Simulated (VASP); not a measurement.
Set up this calculation in VASP 6.6.1, as the native input.

```
Task                    : single point
Functional              : PBEsol
Potentials or basis     : VASP PAW PBE potentials, release 64 (Ta_pv, Sn_d)
Cutoff                  : 400 eV
k mesh                  : 10 × 10 × 10
Occupations             : fermi-dirac, width 0.1 eV
Spin                    : no spin polarisation
Dipole correction       : no
k mesh for the DOS      : 15 × 15 × 15
Occupations for the DOS : tetrahedron
Further INCAR settings  : ALGO = Normal; EDIFF = 1e-06; NBANDS = 20
```

Crystal: TaSn.

```
CELL_PARAMETERS angstrom
0.00000 2.82730 2.82730
2.82730 0.00000 2.82730
2.82730 2.82730 0.00000
ATOMIC_POSITIONS crystal
Ta 0.00000 0.00000 0.00000
Sn 0.50000 0.50000 0.50000
```

These files were run (other wordings do the same):

POSCAR

```
TaSn
1.0
    0.0000000000      2.8272980000      2.8272980000
    2.8272980000      0.0000000000      2.8272980000
    2.8272980000      2.8272980000      0.0000000000
Ta Sn
1 1
Direct
    0.0000000000      0.0000000000      0.0000000000
    0.5000000000      0.5000000000      0.5000000000
```

INCAR.step1

```
SYSTEM = TaSn
  PREC = Accurate
  ENCUT = 400
  EDIFF = 1E-6
  ISMEAR = -1
  SIGMA = 0.1
  LREAL = .False.
  LASPH = .True.
  NELM = 120
  ALGO = Normal
  ISIF = 2
  LWAVE = .False.
  LCHARG = .True.
  LMAXMIX = 4
  GGA = PS
  NBANDS = 20
  GGA_COMPAT = .False.
  NEDOS = 2001
  LORBIT = 11
```

KPOINTS.step1

```
Automatic mesh
0
Gamma
  10 10 10
  0 0 0
```

INCAR.step2

```
SYSTEM = TaSn
  PREC = Accurate
  ENCUT = 400
  EDIFF = 1E-6
  ISMEAR = -5
  SIGMA = 0.1
  LREAL = .False.
  LASPH = .True.
  NELM = 120
  ALGO = Normal
  ISIF = 2
  LWAVE = .False.
  LCHARG = .False.
  LMAXMIX = 4
  GGA = PS
  LORBIT = 11
  NBANDS = 20
  NEDOS = 2001
  ICHARG = 11
  GGA_COMPAT = .False.
```

KPOINTS.step2

```
Automatic mesh
0
Gamma
  15 15 15
  0 0 0
```

Potentials or basis: VASP PAW PBE potentials, release 64 (Ta_pv, Sn_d).

Command:

```console
$ cat potpaw_PBE.64/Ta_pv/POTCAR potpaw_PBE.64/Sn_d/POTCAR > POTCAR
$ cp INCAR.step1 INCAR
$ cp KPOINTS.step1 KPOINTS
$ mpirun -np 1 vasp_std > vasp.out
$ cp INCAR.step2 INCAR
$ cp KPOINTS.step2 KPOINTS
$ mpirun -np 1 vasp_std > vasp.out
```

Results of the run:

| Property | Result |
| --- | --- |
| Valence electrons inside the program's atomic spheres | Ta 8.68; Sn 12.61 |

It took 110 s on 1 thread of Intel Xeon 8481C, on a shared host, peak memory 0.2 GiB.
